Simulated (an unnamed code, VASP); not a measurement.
# Ti14W: VASP beside the unnamed code

INCAR

```
PREC = Accurate
ENCUT = 400
EDIFF = 1E-6
ISMEAR = 1
SIGMA = 0.1
LREAL = False
LASPH = True
NELM = 120
ALGO = Normal
ISIF = 2
LWAVE = False
LCHARG = False
GGA = PS
NBANDS = 104
GGA_COMPAT = False
```

KPOINTS

```
Automatic mesh
0
Gamma
  4 4 2
```

File POSCAR:

```
Ti14W
1.0
    5.8787149800      0.0000000600      0.0000000000
   -2.9393575400      5.0911164800      0.0000000000
    0.0000000000      0.0000000000      9.2970418700
Ti W
14 1
Direct
    0.1669339500      0.3393951500      0.1240304600
    0.3292566600      0.1766598000      0.8750415000
    0.1692738600      0.8426625900      0.1269191800
    0.3525117900      0.6756501400      0.3779809800
    0.1543128200      0.8616664400      0.6154892400
    0.3248979900      0.6717379200      0.8732878400
    0.6629359000      0.3368590300      0.1274864500
    0.8322599400      0.1553939100      0.3781578300
    0.6447481500      0.3523572900      0.6156890000
    0.8340800200      0.1812474400      0.8737026400
    0.6671108000      0.8392917800      0.1223666800
    0.8303540600      0.6774457100      0.3725556300
    0.6572809400      0.8507433300      0.6272420100
    0.8362530100      0.6697593200      0.8751970400
    0.1368482700      0.3702644800      0.6245426100
```

Input for the unnamed code:

```yaml
crystal:
  lattice:
    - [5.87871498, 6.0e-08, 0.0]
    - [-2.93935754, 5.09111648, 0.0]
    - [0.0, 0.0, 9.29704187]
  atoms:
    - { symbol: Ti, position: [0.16693395, 0.33939515, 0.12403046] }
    - { symbol: W, position: [0.13684827, 0.37026448, 0.62454261] }
    - { symbol: Ti, position: [0.32925666, 0.1766598, 0.8750415] }
    - { symbol: Ti, position: [0.16927386, 0.84266259, 0.12691918] }
    - { symbol: Ti, position: [0.35251179, 0.67565014, 0.37798098] }
    - { symbol: Ti, position: [0.15431282, 0.86166644, 0.61548924] }
    - { symbol: Ti, position: [0.32489799, 0.67173792, 0.87328784] }
    - { symbol: Ti, position: [0.6629359, 0.33685903, 0.12748645] }
    - { symbol: Ti, position: [0.83225994, 0.15539391, 0.37815783] }
    - { symbol: Ti, position: [0.64474815, 0.35235729, 0.615689] }
    - { symbol: Ti, position: [0.83408002, 0.18124744, 0.87370264] }
    - { symbol: Ti, position: [0.6671108, 0.83929178, 0.12236668] }
    - { symbol: Ti, position: [0.83035406, 0.67744571, 0.37255563] }
    - { symbol: Ti, position: [0.65728094, 0.85074333, 0.62724201] }
    - { symbol: Ti, position: [0.83625301, 0.66975932, 0.87519704] }
basis:
  ecutwfc: 420
  xc_grid: 2
hamiltonian:
  xc: pbesol
  pseudopotentials: { kind: paw, paw: { folder: soft_1 } }
kpoints:
  mp_grid: { grid: [4, 4, 2] }
scf:
  occupations: { method: methfessel_paxton, width: 0.1 }
  max_iter: 140
output:
  forces: true
  eigenvalues: true
checkpoint:
  write: "../q0.end.pbesol.run"
  compress: false
  write_wavefunctions: false
  write_every: 100000
```

Alike in both runs: task single point; functional PBEsol; k mesh 4 × 4 × 2; occupations methfessel-paxton of order 1, width 0.1 eV; no spin polarisation.

```csv
,VASP,unnamed code
version,VASP 6.6.1,unnamed code
potentials or method,"VASP PAW PBE potentials, release 64 (Ti_sv, W_sv), cutoff 400 eV",plane-wave PAW DFT
valence electrons in the cell,182,182
```

```tsv
	VASP	unnamed code	unnamed code less VASP
rms of the force components (eV/Å)	0.037	0.038	+0.0013
```

VASP's potentials were made for PBE, not for PBEsol, and the unnamed code warns of the same on its side.

Spin-orbit coupling is off throughout.

Run times:

- unnamed code: 15 s of wall time on 8 threads of an Arm Neoverse V1, started by `dft run input.yaml --threads 8 --pin off --max-ram 19783MiB --backend cpu --events-out ev --progress --plain --runs-dir out`.

Each time is that of a single run on a host shared with other jobs, which can slow it. A run may also have computed things that aren't shown. The unnamed code was a development build. These times show the scale of the cost.
